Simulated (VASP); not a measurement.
Runs of VASP 6.6.1 on CoO. The structure is that of space group P6_3mc (No. 186), or close to it. The cells are those of the table. 

| level | potentials or basis | fixed moment (μB) | cell | k mesh | cutoff (eV) | gap on the mesh (eV) | pressure (GPa) | moment (μB) | largest force (eV/Å) |
| --- | --- | --- | --- | --- | --- | --- | --- | --- | --- |
| PBE | VASP PAW PBE potentials, release 64 (Co, O) | - | a = 3.154, b = 3.154, c = 5.158 Å, angles 90.0, 90.0, 120.0°, 4 atoms | 10 × 10 × 5 | 520 | none | 6.6 | 5.63 | 0.34 |
| PBEsol | VASP PAW PBE potentials, release 64 (Co_sv, O) | 1.0 | a = 3.198, b = 3.198, c = 5.229 Å, angles 90.0, 90.0, 120.0°, 4 atoms | 8 × 8 × 5 | 700 | - | -22.3 | 1.00 | 0.08 |
| PBE | VASP PAW PBE potentials, release 64 (Co_sv, O) | 3.0 | a = 3.198, b = 3.198, c = 5.229 Å, angles 90.0, 90.0, 120.0°, 4 atoms | 8 × 8 × 5 | 700 | - | -11.6 | 3.00 | 0.17 |
| PBE | VASP PAW PBE potentials, release 64 (Co, O) | - | a = 3.260, b = 3.260, c = 5.331 Å, angles 90.0, 90.0, 120.0°, 4 atoms | 10 × 10 × 5 | 520 | 0.05 | -5.4 | 5.98 | 0.28 |
| PBE | VASP PAW PBE potentials, release 64 (Co, O) | - | a = 3.219, b = 3.219, c = 5.263 Å, angles 90.0, 90.0, 120.0°, 4 atoms | 10 × 10 × 5 | 520 | none | (a) | (b) | 0.30 |
| PBE | VASP PAW PBE potentials, release 64 (Co, O) | - | a = 3.132, b = 3.132, c = 5.122 Å, angles 90.0, 90.0, 120.0°, 4 atoms | 10 × 10 × 5 | 520 | none | 9.3 | 5.46 | 0.37 |
| PBEsol | VASP PAW PBE potentials, release 64 (Co_sv, O) | 5.0 | a = 3.198, b = 3.198, c = 5.229 Å, angles 90.0, 90.0, 120.0°, 4 atoms | 8 × 8 × 5 | 700 | - | (c) | 5.00 | 0.30 |

Alike in all rows: task single point; spin collinear, ferromagnetic start; smearing fermi-dirac 0.05 eV.

Q: Fill in the values left out.

A: (a) -1.0; (b) 5.91; (c) -11.8.

Caveats: semilocal functionals often make such compounds metallic where correlation or magnetic order opens a gap, which also shifts bond lengths (at least some runs); the total moment is fixed, so each spin has its own Fermi level and the state may be an excited one (at least some runs); the PAW data sets were made with another functional, which shifts forces and pressure a little (at least some runs); the cell stands under tension (at least some runs); the stress differs along the axes, from 5 to 10 GPa (at least some runs); the stress differs along the axes, from -25 to -18 GPa (at least some runs); the stress differs along the axes, from -14 to -6 GPa (at least some runs).

A k mesh can miss the band edges.

A gap of «none» marks levels without a gap at the run's occupations.

The runs don't all hold the same shells in valence.

Wall times with 4 atoms in the input: PBEsol single point (2 runs), 2 to 2.2 min each; PBE single point (5 runs), 3.4 to 5.6 min each. They ran on one MPI rank of various AMD EPYC and Intel Xeon processors. Launch command: `mpirun -np 1 vasp_std > vasp.out`. This isn't a like-for-like benchmark. The hosts were shared, so the times are rough.
